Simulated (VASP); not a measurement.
# As: electric field gradients with PBE

The system is As.

```
As
1.0
     2.71098    0.00000    0.00000
     0.00000    2.71098    0.00000
     0.00000    0.00000    2.71098
As
1
Direct
  0.00000 0.00000 0.00000
```

This cell differs from its parent crystal: volume scaled by 0.98.

| Property | Result |
| --- | --- |
| Program | VASP 6.6.1 |
| Task | electric field gradients |
| Functional | PBE |
| Potentials or basis | VASP PAW PBE potentials, release 64 (As) |
| Cutoff | 520 eV |
| k mesh | 13 × 13 × 13 |
| Occupations | fermi-dirac, width 0.03 eV |
| Spin | no spin polarisation |
| Dipole correction | no |
| Further INCAR settings | ALGO = Normal; EDIFF = 1e-08; NBANDS = 8 |

| Quantity | Value |
| --- | --- |
| Pressure | 1.9 GPa |

Levels at points of the mesh, in eV from the Fermi level:
| k point | band 1 | band 2 | band 3 | band 4 | band 5 | band 6 | band 7 |
| --- | --- | --- | --- | --- | --- | --- | --- |
| (0.00, 0.00, 0.00) | -15.01 | 4.03 | 4.03 | 4.03 | 8.39 | 8.39 | 10.38 |

It took 8.1 s on 1 thread of AMD EPYC 7R43 64-Core Processor (Zen 3) (shared host), peak memory 0.09 GiB.

Caveat: without QUAD_EFG the Cq values of the log hold for a quadrupole moment of 1 mb, not for the nuclei.
